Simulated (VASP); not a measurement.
**SiC: relaxation of cell and atoms with LDA**

The system is SiC.

```
C Si
1.0
     0.00000    1.83521    1.83521
     1.83521    0.00000    1.83521
     1.83521    1.83521    0.00000
C Si
1 1
Direct
  0.00000 0.00000 0.00000
  0.50000 0.50000 0.50000
```

```json
{
 "Program": "VASP 6.6.1",
 "Task": "relaxation of cell and atoms",
 "Functional": "LDA",
 "Potentials or basis": "VASP PAW LDA potentials, release 64 (C, Si)",
 "Cutoff": "600 eV",
 "k mesh": "16 × 16 × 16",
 "Occupations": "gaussian, width 0.02 eV",
 "Spin": "no spin polarisation",
 "Target pressure": "75 GPa",
 "Dipole correction": "no",
 "Further INCAR settings": "ALGO = Normal; EDIFF = 1e-07; IBRION = 2; EDIFFG = -0.004; NSW = 70; ISIF = 3"
}
```

| Property | Result |
| --- | --- |
| Relaxed volume | 6.69 Å³/atom |
| Relaxed cell | a = 2.665 Å, b = 2.665 Å, c = 2.665 Å, α = 60.00°, β = 60.00°, γ = 60.00° |
| Space group after relaxing (to 0.1 Å) | Fm-3m (No. 225) |
| Energy change on relaxing (the run minimises the enthalpy) | -315.3 meV/atom |
| Ionic steps | 16 |
| Pressure after relaxing | 74.9 GPa |
| Band gap on the k mesh | 0.64 eV (least direct gap 5.84 eV) |

The path:
```tsv
step	energy change (eV)	largest force (eV/Å)	pressure (GPa)	volume (Å³)
1	0.0000	0.0000	125.84	12.36
2	-1.1698	0.0000	-1.61	16.21
3	-0.6621	0.0000	72.07	13.45
4	-0.6318	0.0000	74.81	13.39
5	-0.6220	0.0000	75.70	13.36
6	-0.6223	0.0000	75.67	13.37
7	-0.6233	0.0000	75.58	13.37
8	-0.6233	0.0000	75.57	13.37
9	-0.6233	0.0000	75.57	13.37
10	-0.6234	0.0000	75.57	13.37
11	-0.6235	0.0000	75.56	13.37
12	-0.6237	0.0000	75.54	13.37
13	-0.6242	0.0000	75.50	13.37
14	-0.6251	0.0000	75.41	13.37
15	-0.6270	0.0000	75.25	13.38
16	-0.6306	0.0000	74.92	13.38
```

Final structure:
```xyz
2
Lattice="0.0000 1.8844 1.8844 1.8844 0.0000 1.8844 1.8844 1.8844 0.0000" Properties=species:S:1:pos:R:3 pbc="T T T"
C     1.8844    1.8844    0.0000
Si    1.8844    1.8844    1.8844
```

Levels at points of the mesh, in eV from the valence-band top:
```
           k point  band 2  band 3  band 4  band 5  band 6  band 7
(0.00, 0.00, 0.00)    0.00    0.00    0.00    8.96    8.96    8.96
(0.50, 0.00, 0.00)  -13.37   -1.68   -1.68    6.25    6.25    7.42
(0.50, 0.50, 0.00)  -11.87   -5.20   -5.20    0.64    1.44   17.94
```

Wall time 71 s on 1 thread of Intel(R) Xeon(R) Platinum 8259CL CPU @ 2.50GHz (Skylake/Cascade Lake), on a shared host, peak memory 0.14 GiB.

Caveat: the cell is relaxed towards a set pressure, so the run minimises the enthalpy, not the energy; semilocal functionals underestimate gaps, and a narrow one can read as zero. A k mesh can miss the band edges.
